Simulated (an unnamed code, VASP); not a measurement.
## BiPt3: VASP beside the unnamed code

```
Bi Pt
1.0
     4.25324    0.02633   -0.03359
     0.02633    4.19078   -0.01819
    -0.03359   -0.01819    4.15844
Bi Pt
1 3
Cartesian
  3.9494 4.1695 3.9435
  0.0147 2.0207 2.0781
  2.2419 0.0413 2.0806
  2.2300 2.2032 0.0695
```

Alike in both runs: task single point; functional PBE; dispersion D4; k mesh 4 × 4 × 4; no spin polarisation.

|  | VASP | unnamed code |
| --- | --- | --- |
| version | VASP 6.6.1 | unnamed code |
| potentials or method | VASP PAW PBE potentials, release 64 (Bi_d, Pt), cutoff 520 eV | plane waves, PAW |
| occupations | methfessel-paxton of order 1, width 0.05 eV | cold, width 0.05 eV |
| valence electrons in the cell | 45 | 69 |

|  | VASP | unnamed code | unnamed code less VASP |
| --- | --- | --- | --- |
| pressure (GPa) | -0.4 | -0.4 | +0.06 |
| traceless stress, the component that is largest in VASP (GPa) | 4.03 | 4.00 | -0.033 |
| rms of the force components (eV/Å) | 1.296 | 1.281 | -0.0159 |

Atom by atom the forces differ by 0.017 eV/Å (rms over components). VASP's potentials hold 45 valence electrons a cell and the unnamed code's 69, so a difference there can come from the potentials and not from the codes. The unnamed code's warnings: stress scf threshold loose.

The k mesh is coarse, so the values compare programs but aren't converged. Spin-orbit coupling is off throughout.
